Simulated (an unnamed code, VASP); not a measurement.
# Si3N4: VASP beside the unnamed code

```
Si N
1.0
     7.60566    0.00000    0.00000
    -3.80283    6.58670    0.00000
     0.00000    0.00000    2.87659
Si N
6 8
Direct
  0.23119 0.82471 0.75000
  0.40647 0.23119 0.25000
  0.82471 0.59353 0.25000
  0.17529 0.40647 0.75000
  0.59353 0.76881 0.75000
  0.76881 0.17529 0.25000
  0.33333 0.66667 0.75000
  0.66667 0.33333 0.25000
  0.96981 0.66977 0.75000
  0.30004 0.96981 0.25000
  0.66977 0.69996 0.25000
  0.33023 0.30004 0.75000
  0.03019 0.33023 0.25000
  0.69996 0.03019 0.75000
```

Change from the starting cell: uniaxial_z strain -1.0%.

Alike in both runs: task single point; functional r2SCAN; k mesh 6 × 6 × 8; no spin polarisation.

|  | VASP | unnamed code |
| --- | --- | --- |
| version | VASP 6.6.1 | unnamed code |
| potentials or method | VASP PAW PBE potentials, release 64 (Si, N) | plane waves, PAW |
| plane-wave cutoff (eV) | 520 | 500 |
| occupations | gaussian, width 0.01 eV | fixed |
| valence electrons in the cell | 64 | 64 |

```csv
,VASP,unnamed code,unnamed code less VASP
gap on the k mesh at the Fermi level (eV),5.21,5.22,+0.006
pressure (GPa),2.6,2.7,+0.16
"traceless stress, the component that is largest in VASP (GPa)",3.13,3.14,+0.007
```

VASP's potentials were made for PBE, not for r2SCAN.

How long it took:

|  | VASP | unnamed code |
| --- | --- | --- |
| wall time | not given | 9.4 s |
| run on | 1 core | 2 threads |
| processor | virtual AMD Turin | AMD EPYC 7R13 (Zen 3) |
| GPUs | none | 1 NVIDIA H100 GPU |
| launch command | `mpirun -np 1 vasp_std > vasp.out` | not recorded |

Each time is that of a single run on a host shared with other jobs, which can slow it. A run may also have computed things that aren't shown. The unnamed code was a development build. These times show the scale of the cost.
